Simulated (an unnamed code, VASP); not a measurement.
**TiTe in VASP and in the unnamed code**

The input POSCAR:

```
TiTe
1.0
    3.6310931200      0.0000000000      0.0000000000
    0.0000000000      3.6310931200      0.0000000000
    0.0000000000      0.0000000000      3.6310931200
Ti Te
1 1
Direct
    0.0000000000      0.0000000000      0.0000000000
    0.5000000000      0.5000000000      0.5000000000
```

INCAR.step1

```
PREC = Accurate
ENCUT = 400
EDIFF = 1E-5
ISMEAR = -1
SIGMA = 0.05
LREAL = False
LASPH = True
NELM = 120
ALGO = Normal
ISIF = 2
LWAVE = True
LCHARG = False
NBANDS = 16
GGA = PE
GGA_COMPAT = False
```

INCAR.step2

```
PREC = Accurate
ENCUT = 400
EDIFF = 1E-6
ISMEAR = -1
SIGMA = 0.05
LREAL = False
LASPH = True
NELM = 120
ALGO = Normal
ISIF = 2
LWAVE = False
LCHARG = False
GGA = PE
LHFCALC = True
AEXX = 0.25
HFSCREEN = 0.3
PRECFOCK = Normal
NBANDS = 16
ISTART = 1
GGA_COMPAT = False
```

File KPOINTS:

```
regular mesh
0
Gamma
  4 4 4
```

The input input.yaml:

```yaml
crystal:
  lattice:
    - [3.63109312, 0.0, 0.0]
    - [0.0, 3.63109312, 0.0]
    - [0.0, 0.0, 3.63109312]
  atoms:
    - { symbol: Ti, position: [0.0, 0.0, 0.0] }
    - { symbol: Te, position: [0.5, 0.5, 0.5] }
hamiltonian:
  xc: { exchange: pbe, correlation: pbe, exx: { coeff: 0.25, omega: 0.3 } }
  pseudopotentials: { kind: paw }
kpoints:
  mp_grid: { grid: [4, 4, 4] }
  band_path:
    path:
      - [[0.0, 0.0, 0.0], [0.0, 0.5, 0.0], [0.5, 0.5, 0.0], [0.0, 0.0, 0.0], [0.5, 0.5, 0.5], [0.0, 0.5, 0.0]]
      - [[0.5, 0.5, 0.0], [0.5, 0.5, 0.5]]
    npoints: 4
scf:
  occupations: { method: fermi_dirac, width: 0.05 }
  n_extra_bands: 6
output:
  forces: true
  stress: true
  eigenvalues: true
  fatbands: false
```

Alike in both runs: functional PBE-based screened hybrid with a share of 0.25 of exact exchange and HFSCREEN = 0.3; k mesh 4 × 4 × 4; occupations fermi-dirac, width 0.05 eV; no spin polarisation.

|  | VASP | unnamed code |
| --- | --- | --- |
| version | VASP 6.6.1 | unnamed code |
| potentials or method | VASP PAW PBE potentials, release 64 (Ti_sv, Te) | unnamed-code PAW |
| plane-wave cutoff (eV) | 400 | 420 |
| valence electrons in the cell | 18 | 28 |
| task | single point | band structure |

|  | VASP | unnamed code | unnamed code less VASP |
| --- | --- | --- | --- |
| gap on the k mesh at the Fermi level (eV) | none | none | - |
| pressure (GPa) | -13.4 | -13.1 | +0.29 |

VASP's potentials were made for PBE, not for PBE-based screened hybrid. A gap of «none» marks a metal or a gap that the smearing closes. VASP's potentials hold 18 valence electrons a cell and the unnamed code's 28, so a difference there can come from the potentials and not from the codes.

The k mesh is coarse, so the values compare programs but aren't converged. Neither program's run includes spin-orbit coupling.

Cost of the runs:

|  | VASP | unnamed code |
| --- | --- | --- |
| wall time | not given | 69 s |
| run on | 1 core | 2 threads |
| processor | Intel Xeon 8259CL | Arm Neoverse V1 |
| launch command | `mpirun -np 1 vasp_std > vasp.out` | `dft run input.yaml --threads 2 --pin off --max-ram 5632MiB --backend cpu --events-out ev --progress --plain --runs-dir out` |

Each run was timed once on a shared host, so it is rough. A run may also have computed things that aren't shown. The unnamed code was a development build.
